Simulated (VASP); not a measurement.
A run of VASP 6.6.1 is set up as follows.

Contents of INCAR:

```
PREC     = Accurate       # precision mode
ENCUT    = 520            # plane-wave cutoff, eV
EDIFF    = 1E-6           # SCF threshold, eV
ISMEAR   = 0              # smearing method
SIGMA    = 0.15           # smearing width, eV
LREAL    = F              # projectors in reciprocal space
LASPH    = T              # aspherical terms in the spheres
NELM     = 80             # most SCF steps
ALGO     = Fast           # electronic algorithm
ISIF     = 2              # what is computed and relaxed
LWAVE    = F              # write WAVECAR
LCHARG   = F              # write CHGCAR
GGA      = PS             # functional
NBANDS   = 27             # bands
```

Contents of KPOINTS:

```
regular mesh
0
Gamma
  10 10 8
```

Contents of POSCAR:

```
TiAl2
1.0
    1.9503339394     -6.0262766718      0.0000000000
    1.9503339394      6.0262766718      0.0000000000
    0.0000000000      0.0000000000      3.9724249782
Ti Al
2 4
Direct
    0.6562199823      0.3437800177      0.0000000000
    0.3437800177      0.6562199823      0.0000000000
    0.0000000000      0.0000000000      0.0000000000
    0.8270962381      0.1729037619      0.5000000000
    0.1729037619      0.8270962381      0.5000000000
    0.5000000000      0.5000000000      0.5000000000
```

Potentials or basis: VASP PAW PBE potentials, release 64 (Ti_sv, Al).

Launch:

```sh
$ cat potpaw_PBE.64/Ti_sv/POTCAR potpaw_PBE.64/Al/POTCAR > POTCAR
$ mpirun -np 1 vasp_std > vasp.out
```

(1) Estimate the band gap on the k mesh.

(2) What does it give for the pressure?

(3) Predict the largest force.

Answers

(1) zero (bands 18 and 19 overlap by 1.55 eV).

(2) 0.0 GPa.

(3) 0.014 eV/Å.

Caveat: the PAW data sets were made with another functional, which shifts forces and pressure a little.

The PBEsol single point behind this (6 atoms in its input) took 13 min on one MPI rank of Intel Xeon Platinum 8488C (Sapphire Rapids). The host was shared with other jobs.
